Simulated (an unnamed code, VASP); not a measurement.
# Two plane-wave programs on PbO2

The input INCAR:

```
PREC = Accurate
ENCUT = 520
EDIFF = 1E-7
ISMEAR = 0
SIGMA = 0.01
LREAL = False
LASPH = True
NELM = 100
ALGO = Normal
ISIF = 2
LWAVE = False
LCHARG = False
LDIPOL = True
IDIPOL = 3
DIPOL = 0.5 0.5 0.313
GGA = PE
NBANDS = 20
```

KPOINTS

```
regular mesh
0
Gamma
  12 12 1
```

POSCAR

```
PbO2
1.0
    3.3690074052      0.0000000000      0.0000000000
   -1.6845037026      2.9176459984      0.0000000000
    0.0000000000      0.0000000000     28.7887581544
Pb O
1 2
Direct
    0.0000000000      0.0000000000      0.3126220295
    0.3333333333      0.6666666667      0.3487509885
    0.6666666667      0.3333333333      0.2764930704
```

Input for the unnamed code:

```yaml
crystal:
  lattice:
    - [3.3690074052, 0.0, 0.0]
    - [-1.6845037026, 2.9176459984, 0.0]
    - [0.0, 0.0, 28.7887581544]
  atoms:
    - { symbol: Pb, position: [0.0, 0.0, 0.3126220295] }
    - { symbol: O, position: [0.3333333333, 0.6666666667, 0.3487509885] }
    - { symbol: O, position: [0.6666666667, 0.3333333333, 0.2764930704] }
  periodic: [true, true, false]
kpoints:
  mp_grid: { grid: [12, 12, 1] }
  band_path:
    path:
      - [0.0, 0.0, 0.0]
      - [0.5, 0.0, 0.0]
      - [0.3333333333, 0.3333333333, 0.0]
      - [0.177083, 0.40625, 0.0]
    npoints: 1
hamiltonian:
  xc: pbe
scf:
  occupations: { method: fixed }
  n_extra_bands: 4
output:
  forces: true
  stress: true
  eigenvalues: true
```

Alike in both runs: task single point; functional PBE; k mesh 12 × 12 × 1; no spin polarisation.

|  | VASP | unnamed code |
| --- | --- | --- |
| version | VASP 6.6.1 | unnamed code |
| potentials or method | VASP PAW PBE potentials, release 64 (Pb_d, O) | plane waves, PAW |
| plane-wave cutoff (eV) | 520 | 420 |
| occupations | gaussian, width 0.01 eV | fixed |
| valence electrons in the cell | 26 | 26 |

|  | VASP | unnamed code | unnamed code less VASP |
| --- | --- | --- | --- |
| gap on the k mesh at the Fermi level (eV) | 1.41 | 1.44 | +0.023 |
| rms of the force components (eV/Å) | 0.227 | 0.211 | -0.0162 |

Atom by atom the forces differ by 0.016 eV/Å (rms over components).

Neither program's run includes spin-orbit coupling.

How long it took:

- unnamed code: 4.5 s of wall time on 2 threads of an Intel Xeon Platinum 8124M (Skylake/Cascade Lake), started by `dft run input.yaml --threads 2 --pin off --max-ram 2764MiB --backend cpu --events-out ev --progress --plain --runs-dir out`.

Each run was timed once on a shared host, so it is rough. A run may also have computed things that aren't shown. The unnamed code was a development build. These times show the scale of the cost.
